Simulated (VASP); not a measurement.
# PbF2 (Fm-3m) in VASP: further runs

Aim: see how the results for PbF2 move with the level of theory and the settings. Levels: r2SCAN, PBE-based global hybrid with 50 % exact exchange. Tasks: relaxation of cell and atoms, single point.

Program: VASP 6.6.1. These are calculated values, not measurements. Logs are shortened: lines on timing, memory, paths and dates and some standing lists are left out, and cuts for length are marked.

## Step 1: The cell of the first run

It takes space group Fm-3m (No. 225, cubic). The conventional cell has a = 5.927 Å, b = 5.927 Å, c = 5.927 Å, α = 90.00°, β = 90.00°, γ = 90.00°. Pb (site symmetry m-3m) has 8 F at 2.57 Å within 3.4 Å. Within 3.4 Å of F (site symmetry -43m) lie 4 Pb at 2.57 Å and 6 F at 2.96 Å.

## Step 2: Relaxation of cell and atoms, r2SCAN, target pressure 20 GPa, at which the enthalpy is minimised

POSCAR

```
PbF2
1.0
    0.0000000000      2.9636600000      2.9636600000
    2.9636600000      0.0000000000      2.9636600000
    2.9636600000      2.9636600000      0.0000000000
Pb F
1 2
Direct
    0.0000000000      0.0000000000      0.0000000000
    0.7500000000      0.7500000000      0.7500000000
    0.2500000000      0.2500000000      0.2500000000
```

INCAR.step1

```
ALGO = Normal
EDIFF = 1E-5
EDIFFG = -0.005
ENCUT = 660
GGA = PE
GGA_COMPAT = False
IBRION = 2
ISIF = 3
ISMEAR = -1
LASPH = True
LCHARG = False
LREAL = False
LWAVE = True
NELM = 120
NELMIN = 4
NSW = 100
PREC = Accurate
SIGMA = 0.05
```

INCAR.step2

```
ALGO = Normal
EDIFF = 1E-7
EDIFFG = -0.01
ENCUT = 660
GGA_COMPAT = False
IBRION = 2
ISIF = 3
ISMEAR = -1
ISTART = 1
LASPH = True
LCHARG = False
LMIXTAU = True
LREAL = False
LWAVE = False
METAGGA = R2SCAN
NELM = 120
NELMIN = 4
NSW = 60
PREC = Accurate
PSTRESS = 200.0
SIGMA = 0.05
```

KPOINTS

```
k-points
0
Gamma
  8 8 8
```

Potentials or basis: VASP PAW PBE potentials, release 64 (Pb_d, F).

Started as:

```
$ cat potpaw_PBE.64/Pb_d/POTCAR potpaw_PBE.64/F/POTCAR > POTCAR
$ cp INCAR.step1 INCAR
$ mpirun -np 1 vasp_std > vasp.out
$ cp INCAR.step2 INCAR
$ mpirun -np 1 vasp_std > vasp.out
```

OUTCAR:

```text
EDIFF = 1E-7
   EDIFFG = -0.01
   ENCUT = 660
   IBRION = 2
   ISIF = 3
   ISMEAR = -1
   ISTART = 1
   LASPH = True
   LREAL = False
   METAGGA = R2SCAN
   NELM = 120
   NELMIN = 4
   NSW = 60
   PREC = Accurate
   PSTRESS = 200.0

 ion  position               nearest neighbor table
   1  0.000  0.000  0.000-   2 2.57   2 2.57   2 2.57   3 2.57   3 2.57   3 2.57   3 2.57   2 2.57

   2  0.750  0.750  0.750-   1 2.57   1 2.57   1 2.57   1 2.57
   3  0.250  0.250  0.250-   1 2.57   1 2.57   1 2.57   1 2.57

  LATTYP: Found a face centered cubic cell.
 ALAT       =     5.9273200000

  Lattice vectors:

 A1 = (   0.0000000000,   2.9636600000,   2.9636600000)
 A2 = (   2.9636600000,   0.0000000000,   2.9636600000)
 A3 = (   2.9636600000,   2.9636600000,   0.0000000000)

Analysis of symmetry for initial positions (statically):
=====================================================================
 Subroutine PRICEL returns:
 Original cell was already a primitive cell.

 Routine SETGRP: Setting up the symmetry group for a
 face centered cubic supercell.

 Subroutine GETGRP returns: Found 48 space group operations
 (whereof 48 operations were pure point group operations)
 out of a pool of 48 trial point group operations.

The static configuration has the point symmetry O_h .

Analysis of symmetry for dynamics (positions and initial velocities):
=====================================================================
 Subroutine PRICEL returns:
 Original cell was already a primitive cell.

 Routine SETGRP: Setting up the symmetry group for a
 face centered cubic supercell.

 Subroutine GETGRP returns: Found 48 space group operations
 (whereof 48 operations were pure point group operations)
 out of a pool of 48 trial point group operations.

The dynamic configuration has the point symmetry O_h .

 Subroutine INISYM returns: Found 48 space group operations
 (whereof 48 operations are pure point group operations),
 and found     1 'primitive' translations

----------------------------------------------------------------------------------------

                                     Primitive cell

  volume of cell :      52.0613

  direct lattice vectors                    reciprocal lattice vectors
     0.000000000  2.963660000  2.963660000    -0.168710311  0.168710311  0.168710311
     2.963660000  0.000000000  2.963660000     0.168710311 -0.168710311  0.168710311
     2.963660000  2.963660000  0.000000000     0.168710311  0.168710311 -0.168710311

  length of vectors
     4.191248166  4.191248166  4.191248166     0.292214830  0.292214830  0.292214830

  position of ions in fractional coordinates (direct lattice)
     0.000000000  0.000000000  0.000000000
     0.750000000  0.750000000  0.750000000
     0.250000000  0.250000000  0.250000000

  ion indices of the primitive-cell ions
   primitive index   ion index
                 1           1
                 2           2
                 3           3

----------------------------------------------------------------------------------------

 KPOINTS: k-points

Automatic generation of k-mesh.
 Grid dimensions read from file:
 generate k-points for:    8    8    8

 Generating k-lattice:

  Cartesian coordinates                     Fractional coordinates (reciprocal lattice)
    -0.021088789  0.021088789  0.021088789     0.125000000  0.000000000  0.000000000
     0.021088789 -0.021088789  0.021088789     0.000000000  0.125000000  0.000000000
     0.021088789  0.021088789 -0.021088789     0.000000000  0.000000000  0.125000000

  Length of vectors
     0.036526854  0.036526854  0.036526854

  Shift w.r.t. Gamma in fractional coordinates (k-lattice)
     0.000000000  0.000000000  0.000000000

 Subroutine IBZKPT returns following result:
 ===========================================

 Found     29 irreducible k-points:

 Following reciprocal coordinates:
            Coordinates               Weight
  0.000000  0.000000  0.000000      1.000000
  0.125000  0.000000  0.000000      8.000000
  0.250000  0.000000  0.000000      8.000000
  0.375000  0.000000  0.000000      8.000000
  0.500000  0.000000  0.000000      4.000000
  0.125000  0.125000  0.000000      6.000000
[... 16 lines left out ...]
  0.500000  0.250000  0.125000     48.000000
 -0.375000  0.250000  0.125000     24.000000
 [... further k-points ...]
   k-points           NKPTS =     29   k-points in BZ     NKDIM =     29   number of bands    NBANDS=     18
   number of dos      NEDOS =    301   number of ions     NIONS =      3
   total plane-waves  NPLWV =  46656
   dimension x,y,z NGX =    36 NGY =   36 NGZ =   36
   dimension x,y,z NGXF=    72 NGYF=   72 NGZF=   72
   ions per type =               1   2
   NGX,Y,Z   is equivalent  to a cutoff of  14.28, 14.28, 14.28 a.u.
   NGXF,Y,Z  is equivalent  to a cutoff of  28.56, 28.56, 28.56 a.u.
 SYSTEM =  unknown system
   PREC   = accura    normal or accurate (medium, high low for compatibility)
   ISTART =      1    job   : 0-new  1-cont  2-samecut
   ICHARG =      0    charge: 1-file 2-atom 10-const
   ISPIN  =      1    spin polarized calculation?
   LNONCOLLINEAR =      F non collinear calculations
   LSORBIT =      F    spin-orbit coupling
   LASPH  =      T    aspherical Exc in radial PAW
   ENCUT  =  660.0 eV  48.51 Ry    6.96 a.u.   8.78  8.78  8.78*2*pi/ulx,y,z
   NELM   =    120;   NELMIN=  4; NELMDL=  0     # of ELM steps
   EDIFF  = 0.1E-06   stopping-criterion for ELM
   LREAL  =      F    real-space projection
   EDIFFG = -.1E-01   stopping-criterion for IOM
   NSW    =     60    number of steps for IOM
   IBRION =      2    ionic relax: 0-MD 1-quasi-New 2-CG
   NFREE  =      1    steps in history (QN), initial steepest desc. (CG)
   ISIF   =      3    stress and relaxation
   ISYM   =      2    0-nonsym 1-usesym 2-fastsym
   POTIM  = 0.5000    time-step for ionic-motion
   TEBEG  =    0.0;   TEEND  =   0.0 temperature during run
   PSTRESS=  200.0 pullay stress
   NELECT =      28.0000    total number of electrons
   NUPDOWN=      -1.0000    fix difference up-down
   EMIN   =  10.00;   EMAX   =-10.00  energy-range for DOS
   EFERMI =   0.00;   METHOD = LEGACY
   ISMEAR =    -1;   SIGMA  =   0.05  broadening in eV -4-tet -1-fermi 0-gaus
   EFERMI_NEDOS =   21; number of points for ismear=-14 and -15
   IALGO  =     38    algorithm
   IMIX   =      4    mixing-type and parameters
     AMIX     =   0.40;   BMIX     =  1.00
     AMIX_MAG =   1.60;   BMIX_MAG =  1.00
  volume/ion in A,a.u.               =      17.35       117.11
  Fermi-wavevector in a.u.,A,eV,Ry     =   1.331340  2.515869 24.115883  1.772467
  Thomas-Fermi vector in A             =   2.460359
   LORBIT       =      0    0 simple, 1 ext, 2 COOP (PROOUT), +10 PAW based schemes
   METAGGA = R2SCAN    functional components
   LHFCALC =     F    Hartree Fock is set to
   AEXX    =    0.0000 exact exchange contribution
   IVDW    =     0    specifies the selected vdW correction
   LEPSILON=     F    determine dielectric tensor
   LRPA    =     F    only Hartree local field effects (RPA)
 conjugate gradient relaxation of ions
 non-spin polarized calculation
  energy-cutoff  :      660.00
  volume of cell :       52.06
 maximum number of plane-waves:      2044
   NGX = 17   NGY = 17   NGZ = 17

--------------------------------------- Ionic step        1  -------------------------------------------

 number of electron      28.0000008 magnetization

 Free energy of the ion-electron system (eV)
  ---------------------------------------------------
  ext. energy  EPLUGINS =         0.00000000
  ---------------------------------------------------
  free energy    TOTEN  =       -70.16931314 eV

  energy without entropy =      -70.16931314  energy(sigma->0) =      -70.16931314

 E-fermi :   2.7141     XC(G=0): -10.0092

 val. band max:        1.5055641903   @ k =  -0.2500   0.5000   0.2500
 cond. band min:       6.4405963669   @ k =   0.5000   0.5000   0.0000
 fundamental gap:      4.9350321766
 Fermi energy:         2.7141027553

 k-point     1 :       0.0000    0.0000    0.0000
  band No.  band energies     occupation
      1     -20.8794      2.00000
      2     -20.2916      2.00000
      3     -13.3584      2.00000
      4     -13.3584      2.00000
      5     -13.3584      2.00000
      6     -13.3083      2.00000
[... 10 lines left out ...]
     17       8.8095      0.00000
     18      12.1954      0.00000
[... 466 lines left out ...]
      2     -20.5528      2.00000
      3     -13.3291      2.00000
      4     -13.3203      2.00000
      5     -13.2814      2.00000
      6     -13.2513      2.00000
[... 10 lines left out ...]
     17       9.7902      0.00000
     18      12.7272      0.00000

 [... further k-points ...]

------------------------ aborting loop because EDIFF is reached ----------------------------------------

  FORCE on cell =-STRESS in cart. coord.  units (eV):
  Direction    XX          YY          ZZ          XY          YZ          ZX
  --------------------------------------------------------------------------------------
  -------------------------------------------------------------------------------------
  Total       -0.1320951     -0.1320951     -0.1320951      0.0000000      0.0000000      0.0000000
  in kB       -4.0652028     -4.0652028     -4.0652028      0.0000000      0.0000000      0.0000000
  external PRESSURE =    -204.0652028 kB  Pullay stress =     200.0000000 kB
[... 219 lines left out ...]
  enthalpy is  TOTEN    =       -64.2833422887 eV   P V=        5.4736453983

--------------------------------------- Ionic step        7  -------------------------------------------

 number of electron      27.9999999 magnetization

 Free energy of the ion-electron system (eV)
  ---------------------------------------------------
  ext. energy  EPLUGINS =         0.00000000
  ---------------------------------------------------
  free energy    TOTEN  =       -69.74189564 eV

  energy without entropy =      -69.74189564  energy(sigma->0) =      -69.74189564

 E-fermi :   5.1831     XC(G=0): -10.9831

 val. band max:        4.0290672680   @ k =  -0.2500   0.5000   0.2500
 cond. band min:       8.7741349603   @ k =   0.3750   0.3750   0.0000
 fundamental gap:      4.7450676923
 Fermi energy:         5.1830577487

 k-point     1 :       0.0000    0.0000    0.0000
  band No.  band energies     occupation
      1     -20.1240      2.00000
      2     -19.1698      2.00000
      3     -11.3331      2.00000
      4     -11.3331      2.00000
      5     -11.3331      2.00000
      6     -11.1655      2.00000
[... 10 lines left out ...]
     17      11.3112      0.00000
     18      14.9625      0.00000
[... 466 lines left out ...]
      2     -19.5910      2.00000
      3     -11.2275      2.00000
      4     -11.2248      2.00000
      5     -11.1357      2.00000
      6     -11.0944      2.00000
[... 10 lines left out ...]
     17      12.7608      0.00000
     18      15.1702      0.00000

 [... further k-points ...]

------------------------ aborting loop because EDIFF is reached ----------------------------------------

  FORCE on cell =-STRESS in cart. coord.  units (eV):
  Direction    XX          YY          ZZ          XY          YZ          ZX
  --------------------------------------------------------------------------------------
  -------------------------------------------------------------------------------------
  Total        5.4614401      5.4614401      5.4614401     -0.0000000      0.0000000     -0.0000000
  in kB      200.1121544    200.1121544    200.1121544     -0.0000000      0.0000000     -0.0000000
  external PRESSURE =       0.1121544 kB  Pullay stress =     200.0000000 kB
[... 18 lines left out ...]
  FREE ENERGIE OF THE ION-ELECTRON SYSTEM (eV)
  ---------------------------------------------------
  free  energy   TOTEN  =       -69.7418956373 eV

  energy  without entropy=      -69.7418956373  energy(sigma->0) =      -69.74189564

  enthalpy is  TOTEN    =       -64.2835164880 eV   P V=        5.4583791493

 reached required accuracy - stopping structural energy minimisation
```

Run time: 37 min. Hardware: 1 thread of Oxide Virtual Turin-like, shared host; peak memory 0.21 GiB.

What came out:

```
Free energy                                                : -69.7419 eV
Relaxed volume                                             : 14.58 Å³/atom
Relaxed cell                                               : a = 3.954 Å, b = 3.954 Å, c = 3.954 Å, α = 60.00°, β = 60.00°, γ = 60.00°
Space group after relaxing (to 0.1 Å)                      : Fm-3m (No. 225)
Energy change on relaxing (the run minimises the enthalpy) : +142.5 meV/atom
Ionic steps                                                : 7
Pressure after relaxing                                    : 20.0 GPa
Band gap on the k mesh                                     : 4.75 eV (least direct gap 4.97 eV)
```

The path:
| step | energy change (eV) | largest force (eV/Å) | pressure (GPa) | volume (Å³) |
| --- | --- | --- | --- | --- |
| 1 | 0.0000 | 0.0000 | -0.41 | 52.06 |
| 2 | 1.9333 | 0.0000 | 57.98 | 37.12 |
| 3 | 0.3993 | 0.0000 | 19.13 | 43.96 |
| 4 | 0.4225 | 0.0000 | 19.85 | 43.77 |
| 5 | 0.4422 | 0.0000 | 20.46 | 43.61 |
| 6 | 0.4123 | 0.0000 | 19.54 | 43.85 |
| 7 | 0.4274 | 0.0000 | 20.01 | 43.73 |

Final structure:
```
Pb F
1.0
     0.00000    2.79622    2.79622
     2.79622    0.00000    2.79622
     2.79622    2.79622    0.00000
Pb F
1 2
Direct
  0.00000 0.00000 0.00000
  0.75000 0.75000 0.75000
  0.25000 0.25000 0.25000
```

Caveat: the cell is relaxed towards a set pressure, so the run minimises the enthalpy, not the energy; the volume moved by over 15 % at a fixed basis, so the end points are rough; the PAW data sets were made with another functional, which shifts forces and pressure a little; spin-orbit coupling is left out, which moves the levels of the heavy elements.

## Step 3: Single point, PBE-based global hybrid with 50 % exact exchange

POSCAR is that of step 2.

INCAR.step1

```
SYSTEM = PbF2
  ALGO = Normal
  EDIFF = 1E-5
  ENCUT = 520
  GGA = PE
  GGA_COMPAT = .FALSE.
  ISIF = 2
  ISMEAR = -1
  LASPH = .TRUE.
  LREAL = .FALSE.
  LWAVE = .TRUE.
  NBANDS = 21
  NELM = 120
  PREC = Accurate
  SIGMA = 0.05
```

INCAR.step2

```
SYSTEM = PbF2
  AEXX = 0.5
  ALGO = Normal
  EDIFF = 1E-6
  ENCUT = 520
  GGA = PE
  GGA_COMPAT = .FALSE.
  ISIF = 2
  ISMEAR = -1
  ISTART = 1
  LASPH = .TRUE.
  LCHARG = .TRUE.
  LELF = .TRUE.
  LHFCALC = .TRUE.
  LREAL = .FALSE.
  LVHAR = .TRUE.
  LWAVE = .FALSE.
  NBANDS = 21
  NELM = 120
  PREC = Accurate
  PRECFOCK = Normal
  SIGMA = 0.05
```

KPOINTS

```
k-points
0
G
  5 5 5
  0 0 0
```

Potentials or basis: VASP PAW PBE potentials, release 64 (Pb_d, F).

Started as:

```
$ cat potpaw_PBE.64/Pb_d/POTCAR potpaw_PBE.64/F/POTCAR > POTCAR
$ cp INCAR.step1 INCAR
$ mpirun -np 1 vasp_std > vasp.out
$ cp INCAR.step2 INCAR
$ mpirun -np 1 vasp_std > vasp.out
```

Wall time 65 min (1 thread of Oxide Virtual Turin-like, shared host); peak memory 0.17 GiB.

It converged, with:

```yaml
Free_energy: -23.9549 eV
Pressure: -0.9 GPa
Band_gap_on_the_k_mesh: 8.63 eV (least direct gap 8.91 eV)
```

Levels at points of the mesh, in eV from the valence-band top:
| k point | band 12 | band 13 | band 14 | band 15 | band 16 | band 17 |
| --- | --- | --- | --- | --- | --- | --- |
| (0.00, 0.00, 0.00) | -3.34 | -3.34 | -3.34 | 11.19 | 11.19 | 11.19 |

Caveat: the PAW data sets were made with another functional, which shifts forces and pressure a little; spin-orbit coupling is left out, which moves the levels of the heavy elements; an odd mesh through Γ misses points on the zone boundary, where band edges can lie.
